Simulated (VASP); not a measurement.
# Os (P6_3/mmc) in VASP: further runs, part 2 of 2

VASP 6.6.1. The steps go on from the part before.

### Step 3. Electric field gradients, PBEsol (14.12 Å³/atom)

This run uses another cell than the first one, of 14.12 Å³/atom.

INCAR reads:

```
SYSTEM = Os
PREC = Accurate ; ENCUT = 520
EDIFF = 1E-8 ; ISMEAR = -1
SIGMA = 0.05 ; LREAL = .False.
LASPH = .True. ; NELM = 120
ALGO = Normal ; ISIF = 2
LWAVE = .False. ; LCHARG = .False.
GGA = PS ; LEFG = .True.
NBANDS = 15 ; GGA_COMPAT = .False.
```

KPOINTS reads:

```
Automatic mesh
0
Gamma
  15 15 9
  0 0 0
```

POSCAR reads:

```
Os
1.0
    2.7431834308      0.0000000000      0.0000000000
   -1.3715917155      2.3756665384      0.0000000000
    0.0000000000      0.0000000000      4.3340512682
Os
2
Direct
    0.3333333333      0.6666666667      0.2500000000
    0.6666666667      0.3333333333      0.7500000000
```

Potentials or basis: VASP PAW PBE potentials, release 64 (Os).

Launch:

```console
$ cat potpaw_PBE.64/Os/POTCAR > POTCAR
$ mpirun -np 1 vasp_std > vasp.out
```

OUTCAR:

```text
SYSTEM = Os
   PREC = Accurate
   ENCUT = 520
   EDIFF = 1E-8
   ISMEAR = -1
   LREAL = .False.
   LASPH = .True.
   NELM = 120
   ISIF = 2
   GGA = PS

 ion  position               nearest neighbor table
   1  0.333  0.667  0.250-   2 2.68   2 2.68   2 2.68   2 2.68   2 2.68   2 2.68
   2  0.667  0.333  0.750-   1 2.68   1 2.68   1 2.68   1 2.68   1 2.68   1 2.68

  LATTYP: Found a hexagonal cell.
 ALAT       =     2.7431834308
 C/A-ratio  =     1.5799349105

  Lattice vectors:

 A1 = (   2.7431834308,   0.0000000000,   0.0000000000)
 A2 = (  -1.3715917155,   2.3756665384,   0.0000000000)
[... 646 lines left out ...]
  free  energy   TOTEN  =       -24.4858047414 eV

  energy  without entropy=      -24.4773949789  energy(sigma->0) =      -24.48159986

 Electric field gradients (V/A^2)
---------------------------------------------------------------------
 ion       V_xx      V_yy      V_zz      V_xy      V_xz      V_yz
---------------------------------------------------------------------
   1      39.397    39.396   -78.793    -0.000     0.000     0.000
   2      39.397    39.396   -78.793    -0.000     0.000     0.000
---------------------------------------------------------------------

 Electric field gradients after diagonalization (V/A^2)
 (convention: |V_zz| > |V_xx| > |V_yy|)
----------------------------------------------------------------------
 ion       V_xx      V_yy      V_zz     asymmetry (V_yy - V_xx)/ V_zz
----------------------------------------------------------------------
   1      39.397    39.396   -78.793       0.000
   2      39.397    39.396   -78.793       0.000
----------------------------------------------------------------------

           NMR quadrupolar parameters

 Cq : quadrupolar parameter    Cq=e*Q*V_zz/h
 eta: asymmetry parameters     (V_yy - V_xx)/ V_zz
 Q  : nuclear electric quadrupole moment in mb (millibarn)
----------------------------------------------------------------------
 ion       Cq(MHz)       eta       Q (mb)
----------------------------------------------------------------------
   1      -0.191       0.000       1.000
   2      -0.191       0.000       1.000
----------------------------------------------------------------------
```

stdout:

```text
POSCAR found type information on POSCAR Os
 POSCAR found :  1 types and       2 ions
 scaLAPACK will be used
 -----------------------------------------------------------------------------
|                                                                             |
|                                                                             |
|     You enforced a specific xc type in the INCAR file but a different       |
|     I HOPE YOU KNOW WHAT YOU ARE DOING!                                     |
|                                                                             |
 -----------------------------------------------------------------------------

 LDA part: xc-table for (Slater+PW92), standard interpolation
 POSCAR, INCAR and KPOINTS ok, starting setup
 FFT: planning ... GRIDC
 FFT: planning ... GRID_SOFT
 FFT: planning ... GRID
 WAVECAR not read
 entering main loop
ion   1

ion   2
```

It used 45 s of CPU time on 1 thread of Intel Xeon 8481C (shared host).

Results:

```yaml
Free_energy: -24.4858 eV
Pressure: -6.6 GPa
Band_gap_on_the_k_mesh: zero (bands 8 and 9 overlap by 3.77 eV)
Largest_electric_field_gradient_by_atom: Os -78.8 V/Å²
```

Electric field gradients, principal values (V/Å²):
| atom | least | middle | greatest (by size) |
| --- | --- | --- | --- |
| 1 Os | 39.396 | 39.397 | -78.793 |
| 2 Os | 39.396 | 39.397 | -78.793 |

Caveat: the cell stands under tension; without QUAD_EFG the Cq values of the log hold for a quadrupole moment of 1 mb, not for the nuclei; the PAW data sets were made with another functional, which shifts forces and pressure a little; spin-orbit coupling is left out, which moves the levels of the heavy elements.

### Step 4. Electric field gradients, PBEsol (13.14 Å³/atom)

INCAR reads:

```
SYSTEM = Os
ALGO = Normal ; EDIFF = 1E-8
ENCUT = 520 ; GGA = PS
GGA_COMPAT = .False. ; ISIF = 2
ISMEAR = -1 ; LASPH = .True.
LCHARG = .False. ; LEFG = .True.
LREAL = .False. ; LWAVE = .False.
NBANDS = 15 ; NELM = 120
PREC = Accurate ; SIGMA = 0.05
```

KPOINTS reads:

```
k-points
0
Gamma
  15 15 9
  0 0 0
```

POSCAR reads:

```
Os
1.0
    2.6782863558      0.0000000000      0.0000000000
   -1.3391431780      2.3194640228      0.0000000000
    0.0000000000      0.0000000000      4.2315181138
Os
2
Direct
    0.3333333333      0.6666666667      0.2500000000
    0.6666666667      0.3333333333      0.7500000000
```

Potentials or basis: VASP PAW PBE potentials, release 64 (Os).

Launch:

```console
$ cat potpaw_PBE.64/Os/POTCAR > POTCAR
$ mpirun -np 1 vasp_std > vasp.out
```

OUTCAR:

```text
SYSTEM = Os
   EDIFF = 1E-8
   ENCUT = 520
   GGA = PS
   ISIF = 2
   ISMEAR = -1
   LASPH = .True.
   LREAL = .False.
   NELM = 120
   PREC = Accurate

 ion  position               nearest neighbor table
   1  0.333  0.667  0.250-   2 2.62   2 2.62   2 2.62   2 2.62   2 2.62   2 2.62
   2  0.667  0.333  0.750-   1 2.62   1 2.62   1 2.62   1 2.62   1 2.62   1 2.62

  LATTYP: Found a hexagonal cell.
 ALAT       =     2.6782863558
 C/A-ratio  =     1.5799349105

  Lattice vectors:

 A1 = (   2.6782863558,   0.0000000000,   0.0000000000)
 A2 = (  -1.3391431780,   2.3194640228,   0.0000000000)
[... 647 lines left out ...]
  free  energy   TOTEN  =       -24.3644763136 eV

  energy  without entropy=      -24.3570845311  energy(sigma->0) =      -24.36078042

 Electric field gradients (V/A^2)
---------------------------------------------------------------------
 ion       V_xx      V_yy      V_zz      V_xy      V_xz      V_yz
---------------------------------------------------------------------
   1      44.085    44.085   -88.170     0.000     0.000    -0.000
   2      44.085    44.085   -88.170     0.000    -0.000     0.000
---------------------------------------------------------------------

 Electric field gradients after diagonalization (V/A^2)
 (convention: |V_zz| > |V_xx| > |V_yy|)
----------------------------------------------------------------------
 ion       V_xx      V_yy      V_zz     asymmetry (V_yy - V_xx)/ V_zz
----------------------------------------------------------------------
   1      44.086    44.085   -88.170       0.000
   2      44.086    44.085   -88.170       0.000
----------------------------------------------------------------------

           NMR quadrupolar parameters

 Cq : quadrupolar parameter    Cq=e*Q*V_zz/h
 eta: asymmetry parameters     (V_yy - V_xx)/ V_zz
 Q  : nuclear electric quadrupole moment in mb (millibarn)
----------------------------------------------------------------------
 ion       Cq(MHz)       eta       Q (mb)
----------------------------------------------------------------------
   1      -0.213       0.000       1.000
   2      -0.213       0.000       1.000
----------------------------------------------------------------------
```

stdout:

```text
POSCAR found type information on POSCAR Os
 POSCAR found :  1 types and       2 ions
 scaLAPACK will be used
 -----------------------------------------------------------------------------
|                                                                             |
|                                                                             |
|     You enforced a specific xc type in the INCAR file but a different       |
|     I HOPE YOU KNOW WHAT YOU ARE DOING!                                     |
|                                                                             |
 -----------------------------------------------------------------------------

 LDA part: xc-table for (Slater+PW92), standard interpolation
 POSCAR, INCAR and KPOINTS ok, starting setup
 FFT: planning ... GRIDC
 FFT: planning ... GRID_SOFT
 FFT: planning ... GRID
 WAVECAR not read
 entering main loop
ion   1

ion   2
```

Run time: 54 s. Hardware: 1 thread of Intel Xeon 8481C, shared host; peak memory 0.17 GiB.

Results:

| Property | Result |
| --- | --- |
| Free energy | -24.3645 eV |
| Pressure | 28.7 GPa |
| Band gap on the k mesh | zero (bands 8 and 9 overlap by 4.23 eV) |
| Largest electric field gradient by atom | Os -88.2 V/Å² |

Stress tensor (GPa, compression positive):
```
27.84  0.00  0.00
 0.00 27.84  0.00
 0.00  0.00 30.34
```

Levels at points of the mesh, in eV from the Fermi level:
```
           k point  band 5  band 6  band 7  band 8  band 9  band 10  band 11  band 12
(0.00, 0.00, 0.00)   -3.08   -2.43   -2.43   -1.70   -1.70     0.02     1.87     1.87
```

Electric field gradients, principal values (V/Å²):
```tsv
atom	least	middle	greatest (by size)
1 Os	44.085	44.086	-88.170
2 Os	44.085	44.086	-88.170
```

Caveat: the cell stands under pressure; without QUAD_EFG the Cq values of the log hold for a quadrupole moment of 1 mb, not for the nuclei; the PAW data sets were made with another functional, which shifts forces and pressure a little; spin-orbit coupling is left out, which moves the levels of the heavy elements.
